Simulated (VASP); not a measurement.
Input of a VASP 6.6.1 run:

File POSCAR:

```
Ta2Si
1.0
   -3.2228987590      3.2228987590      2.5247022099
    3.2228987590     -3.2228987590      2.5247022099
    3.2228987590      3.2228987590     -2.5247022099
Ta Si
4 2
Direct
    0.6635845215      0.8364154785      0.5000000000
    0.8364154785      0.3364154785      0.1728309569
    0.3364154785      0.1635845215      0.5000000000
    0.1635845215      0.6635845215      0.8271690431
    0.2500000000      0.2500000000      0.0000000000
    0.7500000000      0.7500000000      0.0000000000
```

Contents of INCAR.step1:

```
PREC     = Accurate       # precision mode
ENCUT    = 520            # plane-wave cutoff, eV
ISMEAR   = 0              # smearing method
SIGMA    = 0.15           # smearing width, eV
LREAL    = False          # projectors in reciprocal space
LASPH    = True           # aspherical terms in the spheres
NELM     = 100            # most SCF steps
NBANDS   = 35             # bands
GGA      = PE             # functional
ALGO     = Normal         # electronic algorithm
EDIFF    = 1E-4           # SCF threshold, eV
LWAVE    = True           # write WAVECAR
LCHARG   = False          # write CHGCAR
```

INCAR.step2

```
PREC     = Accurate       # precision mode
ENCUT    = 520            # plane-wave cutoff, eV
EDIFF    = 1E-7           # SCF threshold, eV
ISMEAR   = 0              # smearing method
SIGMA    = 0.15           # smearing width, eV
LREAL    = False          # projectors in reciprocal space
LASPH    = True           # aspherical terms in the spheres
NELM     = 100            # most SCF steps
ALGO     = Normal         # electronic algorithm
ISIF     = 2              # what is computed and relaxed
LWAVE    = False          # write WAVECAR
LCHARG   = False          # write CHGCAR
METAGGA  = R2SCAN         # meta-GGA
LMIXTAU  = True         
NBANDS   = 35             # bands
ISTART   = 1
```

The input KPOINTS:

```
Automatic mesh
0
Gamma
  12 12 12
```

Potentials or basis: VASP PAW PBE potentials, release 64 (Ta_pv, Si).

The run is started by

```bash
$ cat potpaw_PBE.64/Ta_pv/POTCAR potpaw_PBE.64/Si/POTCAR > POTCAR
$ cp INCAR.step1 INCAR
$ mpirun -np 1 vasp_std > vasp.out
$ cp INCAR.step2 INCAR
$ mpirun -np 1 vasp_std > vasp.out
```

Question: Estimate the pressure.

Answer: -16.5 GPa.

Question: Predict the band gap on the k mesh.

Answer: Zero (bands 26 and 27 overlap by 1.07 eV).

Question: Predict the largest force.

Answer: 0.180 eV/Å.

Forces on the atoms (eV/Å):
```
Ta  -0.127  0.127  0.000
Ta  -0.127 -0.127  0.000
Ta   0.127 -0.127  0.000
Ta   0.127  0.127  0.000
Si   0.000  0.000  0.000
Si   0.000  0.000  0.000
```

Caveat: the cell differs from its parent crystal (strain +0.0450 x Voigt [1, 1, 0, 0, 0, 0]); the stress differs along the axes, from -19 to -11 GPa; the PAW data sets were made with another functional, which shifts forces and pressure a little; spin-orbit coupling is left out, which moves the levels of the heavy elements.

Cost: the r2SCAN single point behind this (6 atoms in its input) took 67 min on one MPI rank of virtual AMD Turin. The host was shared with other jobs.
